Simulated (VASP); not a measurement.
Runs of VASP 6.6.1 on Lu. The structure is that of space group Fd-3m (No. 227), or close to it. The cells are those of the table. This isn't the form of Lu at room conditions, which is hcp.

```tsv
task	cell	cutoff (eV)	gap on the mesh (eV)	pressure (GPa)
relaxation of cell and atoms	relaxed to 15 GPa from a = 4.766 Å, angles 60.0°, 2 atoms	600	none	14.9
single point	a = 5.227 Å, angles 60.0°, 2 atoms	520	none	0.1
single point	a = 3.807 Å, angles 60.0°, 2 atoms	520	none	49.0
single point	a = 4.221 Å, angles 60.0°, 2 atoms	520	none	(a)
relaxation of cell and atoms	relaxed from a = 4.766 Å, angles 60.0°, 2 atoms	600	none	0.0
```

Alike in all rows: level PBE; potentials or basis VASP PAW PBE potentials, release 64 (Lu); no spin polarisation; k mesh 6 × 6 × 6; smearing methfessel-paxton 0.1 eV.

**Question.** Fill in the values left out.

**Answer.** (a) 15.8.

Caveats: spin-orbit coupling is left out, which moves the levels of the heavy elements; the cell stands under pressure (at least some runs); the cell is relaxed towards a set pressure, so the run minimises the enthalpy, not the energy (at least some runs).

A k mesh can miss the band edges, and the runs leave out spin-orbit coupling on Lu.

A gap of «none» marks levels without a gap at the run's occupations.

Wall time of the runs with 2 atoms in the input: PBE single point (3 runs), 31 to 61 s each; PBE cell relaxation (2 runs), 3.6 to 4.6 min each. They ran on one MPI rank of Intel Xeon 8481C or Intel Xeon Platinum 8488C (Sapphire Rapids). Launch command: `mpirun -np 1 vasp_std > vasp.out`. Each time covers all that its run computed. The hosts were shared, so the times are rough.
